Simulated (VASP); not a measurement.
CdTe: elastic constants with PBE

The system is CdTe.

```xyz
2
Lattice="0.0000 3.2310 3.2310 3.2310 0.0000 3.2310 3.2310 3.2310 0.0000" Properties=species:S:1:pos:R:3 pbc="T T T"
Cd    0.0000    0.0000    0.0000
Te    4.8465    4.8465    4.8465
```

```yaml
Program: VASP 6.6.1
Task: elastic constants
Functional: PBE
Potentials_or_basis: VASP PAW PBE potentials, release 64 (Cd, Te)
Cutoff: 600 eV
k_mesh: 10 × 10 × 10
Occupations: gaussian, width 0.01 eV
Spin: no spin polarisation
Dipole_correction: no
Ions_in_elastic_constants: relaxed
Further_INCAR_settings: ALGO = Normal; EDIFF = 1e-08; IBRION = 6; POTIM = 0.015; NSW = 1; ISIF = 3
```

```json
{"Elastic constants C11, C12, C44": "59, 45, 18 GPa", "Voigt bulk modulus": "49 GPa", "Highest phonon frequency at Γ, LO-TO splitting left out": "149 cm⁻¹"}
```

Phonon frequencies in cm⁻¹ (negative: imaginary):
```
              q point        frequencies
(0.000, 0.000, 0.000)  0 0 0 149 149 149
```

Elastic tensor in Voigt notation (GPa, in the Cartesian axes of the cell as first typed):
```
59 45 45  0  0  0
45 59 45  0  0  0
45 45 59  0  0  0
 0  0  0 18  0  0
 0  0  0  0 18  0
 0  0  0  0  0 18
```

Clamped-ion elastic tensor (GPa):
```
59 45 45  0  0  0
45 59 45  0  0  0
45 45 59  0  0  0
 0  0  0 42  0  0
 0  0  0  0 42  0
 0  0  0  0  0 42
```

Run time: 26 min on 1 thread of AMD EPYC 9R45 (Zen 5), on a shared host, peak memory 0.62 GiB.

On the elastic constants: the cell is under a pressure of 3.1 GPa, the mean of the first three numbers on OUTCAR's first "in kB" line. By convention, VASP's IBRION = 6 tables give the curvature of the energy in logarithmic strain, while the moduli and stability follow from the slopes of stress against strain. In a stressed cell the two differ by the pressure in the nine constants of the upper-left block (C11, C12, …, C33). So 3.1 GPa was added to those nine, and the others, such as C44, are unchanged. That makes C11 59 GPa in place of 56, and the Voigt bulk modulus 49 GPa in place of 46.

Caveat: the cell is under stress, which shifts elastic constants.
